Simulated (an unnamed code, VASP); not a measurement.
Two plane-wave programs on SnH2

Contents of INCAR:

```
SYSTEM = SnH2
ALGO     = Normal         ! electronic algorithm
EDIFF    = 1E-6           ! SCF threshold, eV
ENCUT    = 520            ! plane-wave cutoff, eV
GGA      = PE             ! functional
ISIF     = 2              ! what is computed and relaxed
ISMEAR   = 0              ! smearing method
LASPH    = .TRUE.         ! aspherical terms in the spheres
LCHARG   = .FALSE.        ! write CHGCAR
LREAL    = .FALSE.        ! projectors in reciprocal space
LWAVE    = .FALSE.        ! write WAVECAR
NBANDS   = 34             ! bands
NELM     = 60             ! most SCF steps
PREC     = Accurate       ! precision mode
SIGMA    = 0.1            ! smearing width, eV
```

File KPOINTS:

```
k-points
0
G
  4 4 4
  0 0 0
```

POSCAR

```
SnH2
1.0
    0.0000000000      4.3001640200      4.3001640200
    4.3001640200      0.0000000000      4.3001640200
    4.3001640200      4.3001640200      0.0000000000
Sn H
3 6
Direct
    0.0000000000      0.0000000000      0.0000000000
    0.7500000000      0.7500000000      0.7500000000
    0.2500000000      0.2500000000      0.2500000000
    0.5000000000      0.0000000000      0.0000000000
    0.0000000000      0.5000000000      0.0000000000
    0.0000000000      0.0000000000      0.5000000000
    0.0000000000      0.5000000000      0.5000000000
    0.5000000000      0.0000000000      0.5000000000
    0.5000000000      0.5000000000      0.0000000000
```

Input for the unnamed code:

```yaml
crystal:
  lattice:
    - [0.0, 4.30016402, 4.30016402]
    - [4.30016402, 0.0, 4.30016402]
    - [4.30016402, 4.30016402, 0.0]
  atoms:
    - { symbol: Sn, position: [0.0, 0.0, 0.0] }
    - { symbol: Sn, position: [0.75, 0.75, 0.75] }
    - { symbol: Sn, position: [0.25, 0.25, 0.25] }
    - { symbol: H, position: [0.5, 0.0, 0.0] }
    - { symbol: H, position: [0.0, 0.5, 0.0] }
    - { symbol: H, position: [0.0, 0.0, 0.5] }
    - { symbol: H, position: [0.0, 0.5, 0.5] }
    - { symbol: H, position: [0.5, 0.0, 0.5] }
    - { symbol: H, position: [0.5, 0.5, 0.0] }
basis:
  ecutwfc: 420
kpoints:
  mp_grid: { grid: [4, 4, 4] }
hamiltonian:
  xc: pbe
scf:
  occupations: { method: gaussian, width: 0.1 }
  lower_state_search: "off"
output:
  forces: true
  stress: true
  eigenvalues: true
```

Alike in both runs: task single point; functional PBE; k mesh 4 × 4 × 4; occupations gaussian, width 0.1 eV; no spin polarisation.

```csv
,VASP,unnamed code
version,VASP 6.6.1,unnamed code
potentials or method,"VASP PAW PBE potentials, release 64 (Sn_d, H)","scalar-relativistic, plane waves, PAW"
plane-wave cutoff (eV),520,420
valence electrons in the cell,48,48
```

|  | VASP | unnamed code | unnamed code less VASP |
| --- | --- | --- | --- |
| gap on the k mesh at the Fermi level (eV) | none | none | - |
| pressure (GPa) | -4.5 | -4.4 | +0.09 |

A gap of «none» marks a metal or a gap that the smearing closes.

How long it took:

- unnamed code: 3.2 s of wall time on 1 thread of an Intel Xeon Platinum 8259CL (Skylake/Cascade Lake), started by `dft run input.yaml --threads 1 --pin off --max-ram 2048MiB --backend cpu --events-out ev --progress --plain --runs-dir out`.

Each run was timed once on a host shared with other jobs, which can slow it. A time includes anything else that the run computed. The unnamed code was a development build. These times show the scale of the cost.
